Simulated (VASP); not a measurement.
A run of VASP 6.6.1:

The input INCAR:

```
  PREC = Accurate
  ENCUT = 520
  EDIFF = 1E-6
  ISMEAR = -1
  SIGMA = 0.01
  LREAL = False
  LASPH = True
  NELM = 120
  ALGO = Normal
  ISIF = 2
  LWAVE = False
  LCHARG = False
  GGA = PE
  NELECT = 174.0
  NBANDS = 102
  GGA_COMPAT = False
```

KPOINTS

```
regular mesh
0
Gamma
  1 1 1
```

Contents of POSCAR:

```
MgTi6O16
1.0
    4.6435389800      4.6435389800      0.0000000000
   -4.6435389800      4.6435389800      0.0000000000
    0.0000000000      0.0000000000      5.9273749100
Ti O Mg
6 16 1
Direct
    0.0328750336      0.4875172815     -0.0289450225
    0.4915200475      0.0312097089     -0.0137452078
   -0.0092954964     -0.0383479068      0.2101424355
   -0.0358231083      0.5100534334      0.4570065233
    0.4948559730      0.0118997601      0.4774201131
   -0.0041203487      0.0339779639      0.7116519647
    0.1767900525      0.5162488159      0.2618331088
    0.6985987442     -0.0389059941      0.2594266473
    0.0080160843      0.1896445801      0.0386456068
    0.5009013621      0.7330419783     -0.1261398193
    0.0092784835      0.7915725518     -0.0199191045
    0.4830590439      0.2871311096      0.0288222025
    0.2930500866     -0.0357370748      0.2668744637
    0.7859718667      0.5273777200      0.2495576916
    0.2078065898      0.4747168075      0.7523952960
    0.7182174015      0.0437787862      0.7937697668
   -0.0151113193      0.2045612202      0.4797160705
    0.5158228477      0.7427228489      0.6283169289
   -0.0118384922      0.8084401824      0.5264586849
    0.5169784318      0.2703783699      0.5028919286
    0.2844333827      0.0373207807      0.7588224245
    0.8189033227      0.4744040073      0.7679666073
    0.5157668559      0.4538263831      0.7585629504
```

Potentials or basis: VASP PAW PBE potentials, release 64 (Ti_sv, O, Mg).

Run with:

```bash
$ cat potpaw_PBE.64/Ti_sv/POTCAR potpaw_PBE.64/O/POTCAR potpaw_PBE.64/Mg/POTCAR > POTCAR
$ mpirun -np 1 vasp_gam > vasp.out
```

Hardware: 1 thread of Intel Xeon 8481C, with other jobs on the host.

Q: How long does it take, and how much memory?

A: It took 60 s on 1 thread of Intel Xeon 8481C, with other jobs on the host, peak memory 0.32 GiB. Counts: scf iterations 20, k points 1.
